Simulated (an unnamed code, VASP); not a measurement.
**Two plane-wave programs on SrTiO3**

Contents of INCAR:

```
SYSTEM = SrTiO3
PREC     = Accurate       ! precision mode
ENCUT    = 520            ! plane-wave cutoff, eV
EDIFF    = 1E-7           ! SCF threshold, eV
ISMEAR   = 0              ! smearing method
SIGMA    = 0.05           ! smearing width, eV
LREAL    = .FALSE.        ! projectors in reciprocal space
LASPH    = .TRUE.         ! aspherical terms in the spheres
NELM     = 80             ! most SCF steps
ALGO     = Normal         ! electronic algorithm
ISIF     = 2              ! what is computed and relaxed
LWAVE    = .FALSE.        ! write WAVECAR
LCHARG   = .FALSE.        ! write CHGCAR
GGA      = PS             ! functional
NBANDS   = 51             ! bands
KPAR     = 2
```

KPOINTS

```
Automatic mesh
0
G
  8 8 8
  0 0 0
```

File POSCAR:

```
SrTiO3
1.0
   -2.7821903539      2.8341160128      4.0213104330
    2.8341160128     -2.7821903539      4.0213104330
    2.8186866038      2.8186866038     -3.9848141831
Sr Ti O
2 2 6
Direct
    0.7500000000      0.2500000000      0.5000000000
    0.2500000000      0.7500000000      0.5000000000
    0.0000000000      0.0000000000      0.0000000000
    0.5000000000      0.5000000000      0.0000000000
    0.2500000000      0.2500000000      0.0000000000
    0.7500000000      0.7500000000      0.0000000000
    0.7252818597      0.2252818597      0.9505637194
    0.2252818597      0.2747181403      0.5000000000
    0.2747181403      0.7747181403      0.0494362806
    0.7747181403      0.7252818597      0.5000000000
```

Input for the unnamed code:

```yaml
crystal:
  lattice:
    - [-2.7821903539, 2.8341160128, 4.021310433]
    - [2.8341160128, -2.7821903539, 4.021310433]
    - [2.8186866038, 2.8186866038, -3.9848141831]
  atoms:
    - { symbol: Sr, position: [0.75, 0.25, 0.5] }
    - { symbol: Sr, position: [0.25, 0.75, 0.5] }
    - { symbol: Ti, position: [0.0, 0.0, 0.0] }
    - { symbol: Ti, position: [0.5, 0.5, 0.0] }
    - { symbol: O, position: [0.25, 0.25, 0.0] }
    - { symbol: O, position: [0.75, 0.75, 0.0] }
    - { symbol: O, position: [0.7252818597, 0.2252818597, 0.9505637194] }
    - { symbol: O, position: [0.2252818597, 0.2747181403, 0.5] }
    - { symbol: O, position: [0.2747181403, 0.7747181403, 0.0494362806] }
    - { symbol: O, position: [0.7747181403, 0.7252818597, 0.5] }
basis:
  ecutwfc: 520.0
kpoints:
  mp_grid: { grid: [8, 8, 8] }
hamiltonian:
  xc: pbesol
  pseudopotentials: { kind: paw, paw: { folder: soft_1 } }
scf:
  occupations: { method: gaussian, width: 0.05 }
output:
  forces: true
  stress: true
  eigenvalues: true
```

Change from the starting cell: equal engineering shear yz, xz and xy +0.0133, equal normal strain along x, y and z +0.0300.

Alike in both runs: task single point; functional PBEsol; k mesh 8 × 8 × 8; occupations gaussian, width 0.05 eV; no spin polarisation.

|  | VASP | unnamed code |
| --- | --- | --- |
| version | VASP 6.6.1 | unnamed code |
| potentials or method | VASP PAW PBE potentials, release 64 (Sr_sv, Ti_sv, O) | scalar-relativistic, plane waves, PAW |
| plane-wave cutoff (eV) | 520 | 520 |
| valence electrons in the cell | 80 | 80 |

```csv
,VASP,unnamed code,unnamed code less VASP
gap on the k mesh at the Fermi level (eV),1.73,1.76,+0.029
least direct gap on the mesh (eV),1.74,1.77,+0.029
pressure (GPa),-13.0,-13.5,-0.51
"traceless stress, the component that is largest in VASP (GPa)",-1.31,-1.31,+0.004
rms of the force components (eV/Å),0.024,0.022,-0.0018
```

VASP's potentials were made for PBE, not for PBEsol, and the unnamed code warns of the same on its side. Atom by atom the forces differ by 0.002 eV/Å (rms over components). The functional is the same, so the differences come from potentials, cutoffs and numerics.

How long it took:

|  | unnamed code | VASP |
| --- | --- | --- |
| wall time | 42 s | not given |
| run on | 4 threads | 2 cores (one MPI rank each) |
| processor | Arm Neoverse N1 | Intel Xeon 6975P-C (Granite Rapids) |
| launch command | `dft run input.yaml --threads 4 --pin off --max-ram 8192MiB --backend cpu --events-out ev --progress --plain --runs-dir out` | `mpirun -np 2 vasp_std > vasp.out` |

Each run was timed once on a shared host, so it is rough. A run may also have computed things that aren't shown. The unnamed code was a development build. These times show the scale of the cost.
